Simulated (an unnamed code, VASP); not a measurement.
# One calculation of Rh, two programs

```
Rh
1.0
     2.73098    0.00000    0.00000
    -1.36549    2.36510    0.00000
     0.00000    0.00000    4.42849
Rh
2
Direct
  0.66667 0.33333 0.75000
  0.33333 0.66667 0.25000
```

Alike in both runs: task single point; functional r2SCAN; k mesh 11 × 11 × 6; occupations methfessel-paxton of order 1, width 0.1 eV; no spin polarisation.

|  | VASP | unnamed code |
| --- | --- | --- |
| version | VASP 6.6.1 | unnamed code |
| potentials or method | VASP PAW PBE potentials, release 64 (Rh_sv_GW), cutoff 680 eV | plane waves, PAW |
| valence electrons in the cell | 34 | 34 |

```csv
,VASP,unnamed code,unnamed code less VASP
pressure (GPa),-9.7,-9.8,-0.13
"traceless stress, the component that is largest in VASP (GPa)",-0.71,-0.70,+0.012
```

VASP's potentials were made for PBE, not for r2SCAN. The unnamed code's warnings: stress scf threshold loose.
